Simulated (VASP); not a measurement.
# Na3B4H16 (a cell with a defect) in VASP: notebook, part 2 of 2

VASP 6.6.1. Earlier steps stand in the parts before.

## Step 3: Single point, PBEsol

INCAR reads:

```
PREC = Accurate
ENCUT = 420
EDIFF = 1E-6
ISMEAR = -1
SIGMA = 0.05
LREAL = False
LASPH = True
NELM = 120
ALGO = Normal
ISIF = 2
LWAVE = False
LCHARG = False
GGA = PS
NBANDS = 42
GGA_COMPAT = False
```

KPOINTS reads:

```
regular mesh
0
Gamma
  1 2 2
```

POSCAR reads:

```
Na3B4H16
1.0
    9.7297950000      0.0000000000      0.0000000000
    0.0000000000      4.7795200000      0.0000000000
    0.0000000000      0.0000000000      6.5659040000
Na B H
3 4 16
Direct
    0.4034309048      0.6713017207      0.6169447497
    0.0949968627      0.2923724558      0.0756026893
    0.7270451227      0.1992668720      0.4337864215
    0.3001604864      0.2286212841      0.3272207452
    0.8213225459      0.2290188136      0.0787096491
    0.6785857256      0.8170904191      0.7193525827
    0.0788711376      0.8336192756      0.8159120206
    0.2474975064      0.4219042916      0.4190435925
    0.7088844112      0.1125008369      0.0938027726
    0.7962243809      0.9023291042      0.6628485582
    0.0303500742      0.6847131093      0.6962940670
    0.6575986442      0.7488408878      0.8889255767
    0.1496434406      0.8005615627      0.9690211736
    0.2403442210      0.0023014863      0.3123408445
    0.8370988289      0.4724114555      0.0412433688
    0.2975602261      0.3704137654      0.1758173741
    0.8832354639      0.1560198514      0.2161317010
    0.6360462887      1.0406902785      0.7096661785
    0.1183375395      1.0251657070      0.7134889575
    0.4126294542      0.2411330008      0.3392373693
    0.8986314717      0.2056691885      0.9169034454
    0.6116778411      0.6566140533      0.5962773748
   -0.0319739522      0.9822325254     -0.1066570574
```

Potentials or basis: VASP PAW PBE potentials, release 64 (Na_pv, B, H).

On the command line:

```bash
cat potpaw_PBE.64/Na_pv/POTCAR potpaw_PBE.64/B/POTCAR potpaw_PBE.64/H/POTCAR > POTCAR
mpirun -np 1 vasp_std > vasp.out
```

OUTCAR:

```text
PREC = Accurate
   ENCUT = 420
   EDIFF = 1E-6
   ISMEAR = -1
   LREAL = False
   LASPH = True
   NELM = 120
   ISIF = 2
   GGA = PS

 ion  position               nearest neighbor table
   1  0.403  0.671  0.617-
   2  0.095  0.292  0.076-
   3  0.727  0.199  0.434-
   4  0.300  0.229  0.327-  20 1.10  16 1.20   8 1.22  14 1.23
   5  0.821  0.229  0.079-  17 1.14  15 1.20   9 1.23  21 1.31
   6  0.679  0.817  0.719-  18 1.15  12 1.18  10 1.27  22 1.29
   7  0.079  0.834  0.816-  11 1.16  19 1.20  13 1.23  23 1.39
   8  0.247  0.422  0.419-   4 1.22
   9  0.709  0.113  0.094-   5 1.23
  10  0.796  0.902  0.663-   6 1.27
  11  0.030  0.685  0.696-   7 1.16
  12  0.658  0.749  0.889-   6 1.18
  13  0.150  0.801  0.969-   7 1.23
[... 8 lines left out ...]
  22  0.612  0.657  0.596-   6 1.29
  23  0.968  0.982  0.893-   7 1.39

  LATTYP: Found a simple orthorhombic cell.
 ALAT       =     4.7795200000
 B/A-ratio  =     1.3737580343
 C/A-ratio  =     2.0357263909

  Lattice vectors:

 A1 = (   0.0000000000,   4.7795200000,   0.0000000000)
 A2 = (   0.0000000000,   0.0000000000,   6.5659040000)
 A3 = (   9.7297950000,   0.0000000000,   0.0000000000)

Analysis of symmetry for initial positions (statically):
=====================================================================
 Subroutine PRICEL returns:
 Original cell was already a primitive cell.

 Routine SETGRP: Setting up the symmetry group for a
 simple orthorhombic supercell.

 Subroutine GETGRP returns: Found  1 space group operations
 (whereof  1 operations were pure point group operations)
 out of a pool of  8 trial point group operations.

The static configuration has the point symmetry C_1 .

Analysis of symmetry for dynamics (positions and initial velocities):
=====================================================================
 Subroutine PRICEL returns:
 Original cell was already a primitive cell.

[... 150 lines left out ...]
  Fermi-wavevector in a.u.,A,eV,Ry     =   0.889637  1.681170 10.768378  0.791453
  Thomas-Fermi vector in A             =   2.011223
   LORBIT       =      0    0 simple, 1 ext, 2 COOP (PROOUT), +10 PAW based schemes
   GGA     = PS    functional components
   LHFCALC =     F    Hartree Fock is set to
   AEXX    =    0.0000 exact exchange contribution
   IVDW    =     0    specifies the selected vdW correction
   LEPSILON=     F    determine dielectric tensor
   LRPA    =     F    only Hartree local field effects (RPA)
 non-spin polarized calculation
  energy-cutoff  :      420.00
  volume of cell :      305.34
 maximum number of plane-waves:      5980
 NGX is ok and might be reduce to    70

 number of electron      48.9999996 magnetization

 Free energy of the ion-electron system (eV)
  ---------------------------------------------------
  ext. energy  EPLUGINS =         0.00000000
  ---------------------------------------------------
  free energy    TOTEN  =       -84.79442613 eV

  energy without entropy =      -84.73134479  energy(sigma->0) =      -84.76288546

 E-fermi :  -2.5274     XC(G=0):  -6.1875

 val. band max:       -2.5491660036   @ k =   0.0000   0.0000   0.5000
 cond. band min:      -2.4954929694   @ k =   0.0000   0.5000   0.0000
 fundamental gap:      0.0536730343
 Fermi energy:        -2.5274091750

 k-point     1 :       0.0000    0.0000    0.0000
  band No.  band energies     occupation
      1     -25.9287      2.00000
      2     -25.9112      2.00000
      3     -25.8613      2.00000
      4     -25.6952      2.00000
      5     -25.6769      2.00000
      6     -25.6475      2.00000
[... 145 lines left out ...]
     35       4.9224      0.00000
     36       5.0381      0.00000
 [bands above 36 left out]

------------------------ aborting loop because EDIFF is reached ----------------------------------------

  FORCE on cell =-STRESS in cart. coord.  units (eV):
  Direction    XX          YY          ZZ          XY          YZ          ZX
  --------------------------------------------------------------------------------------
  -------------------------------------------------------------------------------------
  Total        4.0759751      1.1943110      2.7305373     -2.6010115     -0.6282482      1.7070388
  in kB       21.3874792      6.2667952     14.3276906    -13.6480419     -3.2965473      8.9571833
  external PRESSURE =      13.9939883 kB  Pullay stress =       0.0000000 kB

 VOLUME and BASIS-vectors are now :
 -----------------------------------------------------------------------------
  energy-cutoff  :      420.00
  volume of cell :      305.34
      direct lattice vectors                 reciprocal lattice vectors
     9.729795000  0.000000000  0.000000000     0.102777088  0.000000000  0.000000000
     0.000000000  4.779520000  0.000000000     0.000000000  0.209226031  0.000000000
     0.000000000  0.000000000  6.565904000     0.000000000  0.000000000  0.152301953

 POSITION                                       TOTAL-FORCE (eV/Angst)
 -----------------------------------------------------------------------------------
      3.92530      3.20850      4.05080        -0.412418      0.096616     -0.184088
      0.92430      1.39740      0.49640         0.215412      0.126460     -0.007919
      7.07400      0.95240      2.84820        -0.295916      0.154605      0.360491
      2.92050      1.09270      2.14850        -2.836367      0.545873     -0.495019
      7.99130      1.09460      0.51680        -0.907835     -0.271425     -0.941964
      6.60250      3.90530      4.72320         0.523281     -0.635463     -1.501932
[... 15 lines left out ...]
      5.95150      3.13830      3.91510         0.899469      0.276701      0.039638
      9.41869      4.69460      5.86560        -0.094759     -0.123809     -0.072446
 -----------------------------------------------------------------------------------
    total drift:                               -0.000045      0.001903     -0.000682

  FREE ENERGIE OF THE ION-ELECTRON SYSTEM (eV)
  ---------------------------------------------------
  free  energy   TOTEN  =       -84.7944261284 eV

  energy  without entropy=      -84.7313447936  energy(sigma->0) =      -84.76288546
```

OSZICAR:

```text
N       E                     dE             d eps       ncg     rms          rms(c)
DAV:   1     0.262592632802E+03    0.26259E+03   -0.18841E+04   352   0.850E+02
DAV:   2    -0.694852081406E+02   -0.33208E+03   -0.31846E+03   380   0.245E+02
DAV:   3    -0.978383340347E+02   -0.28353E+02   -0.28129E+02   424   0.851E+01
DAV:   4    -0.984035039715E+02   -0.56517E+00   -0.56394E+00   416   0.133E+01
DAV:   5    -0.984167670358E+02   -0.13263E-01   -0.13259E-01   440   0.193E+00    0.154E+01
DAV:   6    -0.873564963322E+02    0.11060E+02   -0.11935E+01   382   0.121E+01    0.761E+00
DAV:   7    -0.848666920032E+02    0.24898E+01   -0.64411E+00   432   0.817E+00    0.267E+00
DAV:   8    -0.847776616716E+02    0.89030E-01   -0.61520E-01   392   0.324E+00    0.602E-01
DAV:   9    -0.847706687246E+02    0.69929E-02   -0.81656E-02   408   0.118E+00    0.348E-01
DAV:  10    -0.847878754157E+02   -0.17207E-01   -0.20333E-02   350   0.449E-01    0.178E-01
DAV:  11    -0.847935846547E+02   -0.57092E-02   -0.60407E-03   368   0.313E-01    0.638E-02
DAV:  12    -0.847941762845E+02   -0.59163E-03   -0.71905E-04   440   0.115E-01    0.310E-02
DAV:  13    -0.847943925010E+02   -0.21622E-03   -0.25906E-04   360   0.571E-02    0.105E-02
DAV:  14    -0.847944227863E+02   -0.30285E-04   -0.37580E-05   416   0.242E-02    0.589E-03
DAV:  15    -0.847944246045E+02   -0.18182E-05   -0.67901E-06   320   0.119E-02    0.259E-03
DAV:  16    -0.847944259481E+02   -0.13435E-05   -0.42492E-06   384   0.751E-03    0.188E-03
DAV:  17    -0.847944261284E+02   -0.18031E-06   -0.36941E-07   256   0.288E-03
   1 F= -.84794426E+02 E0= -.84762885E+02  d E =-.630813E-01
```

It took 47 s on 1 thread of Intel Xeon 8481C, shared host; peak memory 0.32 GiB.

What came out:

| Quantity | Value |
| --- | --- |
| Free energy | -84.7944 eV |
| Pressure | 1.4 GPa |
| Largest force | 3.789 eV/Å |
| Band gap on the k mesh | zero (an odd number of electrons rules out a gap without spin polarisation) |

Forces on the atoms (eV/Å):
```
Na  -0.412  0.097 -0.184
Na   0.215  0.126 -0.008
Na  -0.296  0.155  0.360
B   -2.836  0.546 -0.495
B   -0.908 -0.271 -0.942
B    0.523 -0.635 -1.502
B    0.177  1.377  0.645
H   -0.478 -0.130  1.079
H    0.247  0.479 -0.692
H   -0.157 -1.405  0.271
H   -0.514 -1.463 -0.191
H    0.343 -0.534  0.746
H   -0.129 -0.533 -0.051
H    0.129  0.235  0.244
H   -0.271  0.878 -0.059
H   -0.099 -0.051 -1.329
H    1.679 -0.516  1.576
H   -1.796  1.884 -0.109
H    0.471  0.731 -0.095
H    3.678 -0.415  0.813
H   -0.372 -0.706 -0.045
H    0.899  0.277  0.040
H   -0.095 -0.124 -0.072
```

Caveat: the k points lie up to 0.66 Å⁻¹ apart, too coarse for converged energies and pressures of a metal; the PAW data sets were made with another functional, which shifts forces and pressure a little; an odd number of electrons without spin polarisation forces a metal; a magnetic or distorted state may lie lower.

## Step 4: Single point, PBEsol

INCAR reads:

```
SYSTEM = Na3B4H16
ALGO = Normal
EDIFF = 1E-6
ENCUT = 420
GGA = PS
GGA_COMPAT = .FALSE.
ISIF = 2
ISMEAR = -1
LASPH = .TRUE.
LCHARG = .TRUE.
LELF = .TRUE.
LREAL = .FALSE.
LVHAR = .TRUE.
LWAVE = .FALSE.
NBANDS = 42
NELM = 120
PREC = Accurate
SIGMA = 0.05
```

KPOINTS reads:

```
k-points
0
G
  1 2 2
  0 0 0
```

POSCAR reads:

```
Na3B4H16
1.0
    9.7297950000      0.0000000000      0.0000000000
    0.0000000000      4.7795200000      0.0000000000
    0.0000000000      0.0000000000      6.5659040000
Na B H
3 4 16
Direct
    0.4372034560      0.6095381963      0.6326775414
    0.0629920774      0.3479847349      0.0708813288
    0.7969746536      0.1769215319      0.4697296823
    0.2763984236      0.2469076393      0.3565084107
    0.7919488540      0.2211937600      0.0149712819
    0.6549367176      0.7679850696      0.7149967468
    0.0369483632      0.9262017943      0.7809891829
    0.2010114293      0.3990777317      0.4615206071
    0.7073427549      0.4290807445      0.0872233283
    0.7783103344      0.8529099156      0.7629566317
    0.0792822459      0.9281894416      0.6128630574
    0.6015851310      0.7536321639      0.8832599441
   -0.0419124966      0.7562056441      0.8459155053
    0.2175893737      0.0535200187      0.2602992672
    0.8833382409      0.3450974156     -0.0808418765
    0.3506240368      0.4627452129      0.2185076114
    0.8585484072      0.0297519416      0.1093223416
    0.5905057609      0.9951836168      0.6568478613
    0.1441243109      0.8461100696      0.8474994456
    0.3944173541      0.1935131561      0.4166981424
    0.7019264024      0.1116220876      0.9234981200
    0.6696543966      0.5628180236      0.5852811738
   -0.0046969129      1.1756829138     -0.2267319169
```

On the command line:

```bash
cat potpaw_PBE.64/Na_pv/POTCAR potpaw_PBE.64/B/POTCAR potpaw_PBE.64/H/POTCAR > POTCAR
mpirun -np 1 vasp_std > vasp.out
```

It took 53 s on 1 thread of Intel Xeon 8481C, shared host; peak memory 0.32 GiB.

The run converged. Its results:

| Property | Result |
| --- | --- |
| Free energy | -83.7943 eV |
| Pressure | -1.9 GPa |
| Largest force | 2.663 eV/Å |
| Band gap on the k mesh | zero (an odd number of electrons rules out a gap without spin polarisation) |

Forces in eV/Å, atoms in the order of the input:
```
Na  -0.861 -0.235 -0.381
Na   0.607  0.075  0.128
Na  -0.136 -0.198  0.199
B    1.133  1.836 -1.561
B    0.343  1.324  1.177
B    1.178  1.578 -0.272
B   -0.012  0.327 -0.065
H    0.214 -0.272  0.028
H    1.178 -1.165 -0.094
H   -0.714 -0.478 -0.535
H    0.178 -0.300 -1.596
H   -0.132 -0.980 -0.173
H   -0.762 -0.066  0.055
H    0.403  0.504  0.282
H   -0.796  0.371  0.186
H   -1.496 -1.414  0.814
H   -0.642  0.641  0.248
H    0.534 -1.035 -0.527
H    0.992  0.204  0.740
H   -0.364 -0.493  0.505
H   -0.584 -0.347 -0.255
H   -0.462  0.790  0.768
H    0.201 -0.667  0.329
```

Stress tensor (GPa, compression positive):
```
-1.13  0.67 -0.08
 0.67 -3.38  0.47
-0.08  0.47 -1.09
```

Levels at points of the mesh, in eV from the Fermi level:
```tsv
k point	band 22	band 23	band 24	band 25	band 26	band 27
(0.00, 0.00, 0.00)	-0.93	-0.71	-0.22	0.05	3.74	4.43
(0.00, 0.50, 0.00)	-1.03	-0.63	-0.36	-0.05	4.63	4.92
(0.00, 0.00, 0.50)	-0.86	-0.66	-0.24	-0.10	4.25	4.88
(0.00, 0.50, 0.50)	-1.06	-0.54	-0.36	0.08	4.34	5.11
```

Caveat: the k points lie up to 0.66 Å⁻¹ apart, too coarse for converged energies and pressures of a metal; the PAW data sets were made with another functional, which shifts forces and pressure a little; an odd number of electrons without spin polarisation forces a metal; a magnetic or distorted state may lie lower.

## Step 5: Overview

```csv
cell,gap on the mesh (eV),pressure (GPa),largest force (eV/Å)
"as given, atomic positions A",none,-1.0,4.42
"as given, atomic positions B",none,1.4,3.79
"as given, atomic positions C",none,-1.9,2.66
```

Alike in all rows: task single point; level PBEsol; potentials or basis VASP PAW PBE potentials, release 64 (Na_pv, B, H); no spin polarisation; k mesh 1 × 2 × 2; cutoff (eV) 420; smearing fermi-dirac 0.05 eV.

Caveats: all runs use coarse meshes; the PAW data sets were made with another functional, which shifts forces and pressure a little; an odd number of electrons without spin polarisation forces a metal; a magnetic or distorted state may lie lower; the atoms stand as in a frame of molecular dynamics (at least some runs).

Absolute energies hang on the potentials; compare differences alone.

The gap in the log of VASP goes by the Fermi energy; the results here count the filled bands.